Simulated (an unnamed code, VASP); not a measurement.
# One calculation of GaN, two programs

Contents of INCAR:

```
  ALGO = Normal
  EDIFF = 1E-6
  ENCUT = 520
  GGA = PE
  ISIF = 2
  ISMEAR = 0
  LASPH = T
  LCHARG = T
  LELF = T
  LREAL = F
  LVHAR = T
  LWAVE = F
  NBANDS = 66
  NELM = 100
  PREC = Accurate
  SIGMA = 0.05
```

Contents of KPOINTS:

```
k-points
0
Gamma
  13 13 3
```

The input POSCAR:

```
GaN
1.0
    2.1341311777     -2.1341311777      0.0000000000
    2.1341311777      0.0000000000     -2.1341311777
   12.0006263257     12.0006263257     12.0006263257
Ga N
6 6
Direct
    1.0000000000      0.0000000000      0.2667524744
    0.3333333333      0.3333333333      0.1481958191
    0.6666666667      0.6666666667      0.3853091297
    1.0000000000      1.0000000000      0.6224224402
    0.3333333333      0.3333333333      0.5038657849
    0.6666666667      0.6666666667      0.0296391638
    0.6666666667      0.6666666667      0.2074741467
    0.0000000000      0.0000000000      0.0889174915
    0.3333333333      0.3333333333      0.3260308020
    0.6666666667      0.6666666667      0.5631441126
    1.0000000000      1.0000000000      0.4445874573
    0.3333333333      0.3333333333      0.6817007679
```

Input for the unnamed code:

```yaml
crystal:
  lattice:
    - [2.1341311777, -2.1341311777, 0.0]
    - [2.1341311777, 0.0, -2.1341311777]
    - [12.0006263257, 12.0006263257, 12.0006263257]
  atoms:
    - { symbol: Ga, position: [1.0, 0.0, 0.2667524744] }
    - { symbol: Ga, position: [0.3333333333, 0.3333333333, 0.1481958191] }
    - { symbol: Ga, position: [0.6666666667, 0.6666666667, 0.3853091297] }
    - { symbol: Ga, position: [1.0, 1.0, 0.6224224402] }
    - { symbol: Ga, position: [0.3333333333, 0.3333333333, 0.5038657849] }
    - { symbol: Ga, position: [0.6666666667, 0.6666666667, 0.0296391638] }
    - { symbol: "N", position: [0.6666666667, 0.6666666667, 0.2074741467] }
    - { symbol: "N", position: [0.0, 0.0, 0.0889174915] }
    - { symbol: "N", position: [0.3333333333, 0.3333333333, 0.326030802] }
    - { symbol: "N", position: [0.6666666667, 0.6666666667, 0.5631441126] }
    - { symbol: "N", position: [1.0, 1.0, 0.4445874573] }
    - { symbol: "N", position: [0.3333333333, 0.3333333333, 0.6817007679] }
basis:
  ecutwfc: 420
kpoints:
  mp_grid: { grid: [13, 13, 3] }
hamiltonian:
  xc: pbe
scf:
  occupations: { method: gaussian, width: 0.05 }
output:
  forces: true
  stress: true
  eigenvalues: true
```

Alike in both runs: task single point; functional PBE; k mesh 13 × 13 × 3; occupations gaussian, width 0.05 eV; no spin polarisation.

```csv
,VASP,unnamed code
version,VASP 6.6.1,unnamed code
potentials or method,"VASP PAW PBE potentials, release 64 (Ga_d, N), cutoff 520 eV","scalar-relativistic, plane waves, PAW"
valence electrons in the cell,108,108
```

VASP gave:

* gap on the k mesh at the Fermi level (eV): none
* rms of the force components (eV/Å): 0.408

**Question.** Which values does the unnamed code return?

**Answer.** gap on the k mesh at the Fermi level (eV): none; rms of the force components (eV/Å): 0.409.

Atom by atom the forces differ by 0.010 eV/Å (rms over components). A gap of «none» marks a metal or a gap that the smearing closes.

Cost of the runs:

|  | unnamed code | VASP |
| --- | --- | --- |
| wall time | 56 s | not given |
| run on | 2 threads | 1 core |
| processor | Arm Neoverse V1 | Intel Xeon 6975P-C (Granite Rapids) |
| launch command | `dft run input.yaml --threads 2 --pin off --max-ram 5120MiB --backend cpu --events-out ev --progress --plain --runs-dir out` | `mpirun -np 1 vasp_std > vasp.out` |

Each run was timed once on a host shared with other jobs, which can slow it. A run may also have computed things that aren't shown. The unnamed code was a development build.
